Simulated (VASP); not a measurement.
A run of VASP 6.6.1 is set up as follows.

INCAR

```
  ALGO = Normal
  EDIFF = 1E-6
  ENCUT = 600
  GGA = PE
  GGA_COMPAT = F
  ISIF = 2
  ISMEAR = 0
  LASPH = T
  LCHARG = F
  LREAL = F
  LWAVE = F
  NBANDS = 46
  NELM = 120
  PREC = Accurate
  SIGMA = 0.01
```

Contents of KPOINTS:

```
k-points
0
Gamma
  6 6 2
```

Contents of POSCAR:

```
GaN
1.0
    3.2115400000      0.0000000000      0.0000000000
   -1.6057700000      2.7812752253      0.0000000000
    0.0000000000      0.0000000000     10.3568400000
Ga N
4 4
Direct
    0.0000000000      0.0000000000      0.2858700000
    0.0000000000      0.0000000000      0.7858700000
    0.3333333333      0.6666666667      0.5373500000
    0.6666666667      0.3333333333      0.0373500000
    0.3333333333      0.6666666667      0.8437400000
    0.6666666667      0.3333333333      0.3437400000
    0.0000000000      0.0000000000      0.5930400000
    0.0000000000      0.0000000000      0.0930400000
```

Potentials or basis: VASP PAW PBE potentials, release 64 (Ga_d, N).

Command:

```console
$ cat potpaw_PBE.64/Ga_d/POTCAR potpaw_PBE.64/N/POTCAR > POTCAR
$ mpirun -np 1 vasp_std > vasp.out
```

Problem. Predict the band gap on the k mesh.

Solution. 0.81 eV.

Problem. What does it give for the largest force?

Solution. 0.328 eV/Å.

Problem. What does it give for the pressure?

Solution. -0.3 GPa.

Stress tensor (GPa, compression positive):
```
-2.77  0.00  0.00
 0.00 -2.77  0.00
 0.00  0.00  4.74
```

Caveat: the stress differs along the axes, from -3 to 5 GPa.

Timing: the PBE single point behind this (8 atoms in its input) took 88 s of wall time on one MPI rank of AMD EPYC 7R13 (Zen 3). The host was shared with other jobs.
